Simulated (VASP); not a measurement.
# TiB (I-4m2) in VASP: single point with LDA

Aim: the single point of TiB with LDA.

Program: VASP 6.6.1. These are calculated values, not measurements. Logs are shortened: lines on timing, memory, paths and dates and some standing lists are left out, and cuts for length are marked.

## Step 1: The cell of the first run

It takes space group I-4m2 (No. 119, tetragonal). Conventional cell: a = 2.971 Å, b = 2.971 Å, c = 4.118 Å, α = 90.00°, β = 90.00°, γ = 90.00°. Ti (site symmetry -4m2) has 4 B at 1.81 Å within 2.4 Å. B (site symmetry -4m2) has 4 Ti at 1.81 Å within 2.4 Å.

## Step 2: Single point, LDA (zz strain of -2 %)

INCAR

```
SYSTEM = TiB
PREC = Accurate
ENCUT = 500
EDIFF = 1E-6
ISMEAR = -1
SIGMA = 0.05
LREAL = .FALSE.
LASPH = .TRUE.
NELM = 120
ALGO = Normal
ISIF = 2
LWAVE = .FALSE.
LCHARG = .FALSE.
GGA = CA
NBANDS = 14
GGA_COMPAT = .FALSE.
```

KPOINTS

```
Automatic mesh
0
G
  13 13 13
  0 0 0
```

POSCAR

```
TiB
1.0
    0.0000000000      2.1010000000      2.0589800000
    2.1010000000      0.0000000000      2.0589800000
    2.1010000000      2.1010000000      0.0000000000
Ti B
1 1
Direct
    0.7500000000      0.7500000000      0.7500000000
    0.0000000000      0.0000000000      0.0000000000
```

Potentials or basis: VASP PAW LDA potentials, release 64 (Ti_sv, B).

Run with:

```
cat potpaw_LDA.64/Ti_sv/POTCAR potpaw_LDA.64/B/POTCAR > POTCAR
mpirun -np 1 vasp_std > vasp.out
```

OUTCAR:

```text
SYSTEM = TiB
   PREC = Accurate
   ENCUT = 500
   EDIFF = 1E-6
   ISMEAR = -1
   LREAL = .FALSE.
   LASPH = .TRUE.
   NELM = 120
   ISIF = 2
   GGA = CA

 ion  position               nearest neighbor table
   1  0.750  0.750  0.750-   2 1.81   2 1.81   2 1.81   2 1.81
   2  0.000  0.000  0.000-   1 1.81   1 1.81   1 1.81   1 1.81

  LATTYP: Found a body centered tetragonal cell.
 ALAT       =     2.9712626945
 C/A-ratio  =     1.3859292911

  Lattice vectors:

 A1 = (   0.0000000000,  -2.1010000000,  -2.0589800000)
 A2 = (   0.0000000000,   2.1010000000,  -2.0589800000)
 A3 = (   2.1010000000,   0.0000000000,   2.0589800000)

Analysis of symmetry for initial positions (statically):
=====================================================================
 Subroutine PRICEL returns:
 Original cell was already a primitive cell.

 Routine SETGRP: Setting up the symmetry group for a
 body centered tetragonal supercell.

 Subroutine GETGRP returns: Found  8 space group operations
 (whereof  8 operations were pure point group operations)
 out of a pool of 16 trial point group operations.

The static configuration has the point symmetry D_2d.

Analysis of symmetry for dynamics (positions and initial velocities):
=====================================================================
 Subroutine PRICEL returns:
 Original cell was already a primitive cell.

 Routine SETGRP: Setting up the symmetry group for a
 body centered tetragonal supercell.

 Subroutine GETGRP returns: Found  8 space group operations
 (whereof  8 operations were pure point group operations)
 out of a pool of 16 trial point group operations.

The dynamic configuration has the point symmetry D_2d.

 Subroutine INISYM returns: Found  8 space group operations
 (whereof  8 operations are pure point group operations),
 and found     1 'primitive' translations

----------------------------------------------------------------------------------------

                                     Primitive cell

  volume of cell :      18.1775

  direct lattice vectors                    reciprocal lattice vectors
     0.000000000  2.101000000  2.058980000    -0.237981913  0.237981913  0.242838687
     2.101000000  0.000000000  2.058980000     0.237981913 -0.237981913  0.242838687
     2.101000000  2.101000000  0.000000000     0.237981913  0.237981913 -0.242838687

  length of vectors
     2.941700128  2.941700128  2.971262695     0.415019771  0.415019771  0.415019771

  position of ions in fractional coordinates (direct lattice)
     0.750000000  0.750000000  0.750000000
[... 83 lines left out ...]
   NFREE  =      0    steps in history (QN), initial steepest desc. (CG)
   ISIF   =      2    stress and relaxation
   ISYM   =      2    0-nonsym 1-usesym 2-fastsym
   POTIM  = 0.5000    time-step for ionic-motion
   TEBEG  =    0.0;   TEEND  =   0.0 temperature during run
   PSTRESS=    0.0 pullay stress
   NELECT =      15.0000    total number of electrons
   NUPDOWN=      -1.0000    fix difference up-down
   EMIN   =  10.00;   EMAX   =-10.00  energy-range for DOS
   EFERMI =   0.00;   METHOD = LEGACY
   ISMEAR =    -1;   SIGMA  =   0.05  broadening in eV -4-tet -1-fermi 0-gaus
   EFERMI_NEDOS =   21; number of points for ismear=-14 and -15
   IALGO  =     38    algorithm
   IMIX   =      4    mixing-type and parameters
     AMIX     =   0.40;   BMIX     =  1.00
     AMIX_MAG =   1.60;   BMIX_MAG =  1.00
  volume/ion in A,a.u.               =       9.09        61.33
  Fermi-wavevector in a.u.,A,eV,Ry     =   1.535538  2.901746 32.080855  2.357876
  Thomas-Fermi vector in A             =   2.642312
   LORBIT       =      0    0 simple, 1 ext, 2 COOP (PROOUT), +10 PAW based schemes
   GGA     = CA    functional components
   LHFCALC =     F    Hartree Fock is set to
   AEXX    =    0.0000 exact exchange contribution
   IVDW    =     0    specifies the selected vdW correction
   LEPSILON=     F    determine dielectric tensor
   LRPA    =     F    only Hartree local field effects (RPA)
 non-spin polarized calculation
  energy-cutoff  :      500.00
  volume of cell :       18.18
 maximum number of plane-waves:       479
 NGX is ok and might be reduce to    24

 number of electron      14.9999997 magnetization

 Free energy of the ion-electron system (eV)
  ---------------------------------------------------
  ext. energy  EPLUGINS =         0.00000000
  ---------------------------------------------------
  free energy    TOTEN  =       -11.76152740 eV

  energy without entropy =      -11.75430959  energy(sigma->0) =      -11.75791850

 E-fermi :   9.3896     XC(G=0): -13.1055

 val. band max:        9.3849119103   @ k =   0.3077   0.0000   0.3077
 cond. band min:       9.3926995239   @ k =  -0.3846   0.1538   0.4615
 fundamental gap:      0.0077876136
 Fermi energy:         9.3895566108

 k-point     1 :       0.0000    0.0000    0.0000
  band No.  band energies     occupation
      1     -44.7511      2.00000
      2     -21.2064      2.00000
      3     -21.2064      2.00000
      4     -21.1861      2.00000
      5       0.5261      2.00000
      6       7.4042      2.00000
      7       7.4042      2.00000
      8       7.4756      2.00000
      9      12.5598      0.00000
     10      12.7947      0.00000
     11      22.0033      0.00000
     12      22.2263      0.00000
     13      22.2263      0.00000
     14      22.5376      0.00000
[... 377 lines left out ...]
      1     -44.6138      2.00000
      2     -21.9500      2.00000
      3     -21.4044      2.00000
      4     -21.3925      2.00000
      5       4.1234      2.00000
      6       6.6231      2.00000
      7       8.1906      2.00000
      8       8.5665      2.00000
      9      12.7627      0.00000
     10      13.7560      0.00000
     11      15.6298      0.00000
     12      19.1229      0.00000
     13      20.2787      0.00000
     14      23.0789      0.00000

 [... further k-points ...]
[... 5 lines left out ...]
  --------------------------------------------------------------------------------------
  -------------------------------------------------------------------------------------
  Total       13.1295939     13.1295939     12.5893031      0.0000000      0.0000000      0.0000000
  in kB     1157.2512223   1157.2512223   1109.6296228      0.0000000      0.0000000      0.0000000
  external PRESSURE =    1141.3773558 kB  Pullay stress =       0.0000000 kB

 VOLUME and BASIS-vectors are now :
 -----------------------------------------------------------------------------
  energy-cutoff  :      500.00
  volume of cell :       18.18
      direct lattice vectors                 reciprocal lattice vectors
     0.000000000  2.101000000  2.058980000    -0.237981913  0.237981913  0.242838687
     2.101000000  0.000000000  2.058980000     0.237981913 -0.237981913  0.242838687
     2.101000000  2.101000000  0.000000000     0.237981913  0.237981913 -0.242838687

 POSITION                                       TOTAL-FORCE (eV/Angst)
 -----------------------------------------------------------------------------------
      3.15150      3.15150      3.08847        -0.000000     -0.000000      0.000000
      0.00000      0.00000      0.00000         0.000000      0.000000      0.000000
 -----------------------------------------------------------------------------------
    total drift:                                0.000002      0.000002     -0.000002

  FREE ENERGIE OF THE ION-ELECTRON SYSTEM (eV)
  ---------------------------------------------------
  free  energy   TOTEN  =       -11.7615274017 eV

  energy  without entropy=      -11.7543095926  energy(sigma->0) =      -11.75791850
```

stdout:

```text
POSCAR found type information on POSCAR TiB
 POSCAR found :  2 types and       2 ions
 scaLAPACK will be used
 LDA part: xc-table for (Slater(with rela. corr.)+CA(PZ))
 , standard interpolation
 POSCAR, INCAR and KPOINTS ok, starting setup
 FFT: planning ... GRIDC
 FFT: planning ... GRID_SOFT
 FFT: planning ... GRID
 WAVECAR not read
 entering main loop
```

Wall time 24 s (1 thread of Intel Xeon 8481C, shared host); peak memory 0.17 GiB.

What came out:

```yaml
Free_energy: -11.7615 eV
Pressure: 114.1 GPa
Band_gap_on_the_k_mesh: zero (an odd number of electrons rules out a gap without spin polarisation)
```

Caveat: the cell differs from its parent crystal (zz strain of -2 %); the cell stands under pressure; an odd number of electrons without spin polarisation forces a metal; a magnetic or distorted state may lie lower.
